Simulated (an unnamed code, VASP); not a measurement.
Sc3Al: VASP beside the unnamed code

INCAR

```
SYSTEM = Sc3Al
PREC     = Accurate       ! precision mode
ENCUT    = 520            ! plane-wave cutoff, eV
EDIFF    = 1E-7           ! SCF threshold, eV
ISMEAR   = 0              ! smearing method
SIGMA    = 0.1            ! smearing width, eV
LREAL    = .False.        ! projectors in reciprocal space
LASPH    = .True.         ! aspherical terms in the spheres
NELM     = 100            ! most SCF steps
ALGO     = Fast           ! electronic algorithm
ISIF     = 2              ! what is computed and relaxed
LWAVE    = .False.        ! write WAVECAR
LCHARG   = .False.        ! write CHGCAR
GGA      = PE             ! functional
NBANDS   = 26             ! bands
```

The input KPOINTS:

```
regular mesh
0
Gamma
  6 6 4
  0 0 0
```

Contents of POSCAR:

```
Sc3Al
1.0
    3.2862901500      0.0000000000      0.0000000000
    0.0000000000      3.2862901500      0.0000000000
    0.0000000000      0.0000000000      6.5725803000
Sc Al
3 1
Direct
    0.0000000000      0.0000000000      0.7500000000
    0.5000000000      0.5000000000      0.0000000000
    0.0000000000      0.0000000000      0.2500000000
    0.5000000000      0.5000000000      0.5000000000
```

Input for the unnamed code:

```yaml
crystal:
  lattice:
    - [3.28629015, 0.0, 0.0]
    - [0.0, 3.28629015, 0.0]
    - [0.0, 0.0, 6.5725803]
  atoms:
    - { symbol: Sc, position: [0.0, 0.0, 0.75] }
    - { symbol: Sc, position: [0.5, 0.5, 0.0] }
    - { symbol: Sc, position: [0.0, 0.0, 0.25] }
    - { symbol: Al, position: [0.5, 0.5, 0.5] }
basis:
  ecutwfc: 420
kpoints:
  mp_grid: { grid: [6, 6, 4] }
hamiltonian:
  xc: pbe
scf:
  occupations: { method: gaussian, width: 0.1 }
  lower_state_search: "off"
output:
  forces: true
  stress: true
  eigenvalues: true
```

Alike in both runs: task single point; functional PBE; k mesh 6 × 6 × 4; occupations gaussian, width 0.1 eV; no spin polarisation.

|  | VASP | unnamed code |
| --- | --- | --- |
| version | VASP 6.6.1 | unnamed code |
| potentials or method | VASP PAW PBE potentials, release 64 (Sc_sv, Al), cutoff 520 eV | scalar-relativistic, plane waves, PAW |
| valence electrons in the cell | 36 | 36 |

The unnamed code gave:

```
gap on the k mesh at the Fermi level (eV)                     : none
pressure (GPa)                                                : 20.2
traceless stress, the component that is largest in VASP (GPa) : 3.05
rms of the force components (eV/Å)                            : 0.409
```

Task: Estimate VASP's values.

Result: gap on the k mesh at the Fermi level (eV): none; pressure (GPa): 20.4; traceless stress, the component that is largest in VASP (GPa): 3.08; rms of the force components (eV/Å): 0.412.

Atom by atom the forces differ by 0.003 eV/Å (rms over components). A gap of «none» marks a metal or a gap that the smearing closes. With one functional, cell and mesh, what is left measures potentials, basis and numerics.

How long it took:

- unnamed code: 2.2 s of wall time on 1 thread of an AMD EPYC 7R43 (Zen 3), started by `dft run input.yaml --threads 1 --pin off --max-ram 2560MiB --backend cpu --events-out ev --progress --plain --runs-dir out`.

Each time is that of a single run on a host shared with other jobs, which can slow it. A run may also have computed things that aren't shown. The unnamed code was a development build. These times show the scale of the cost.
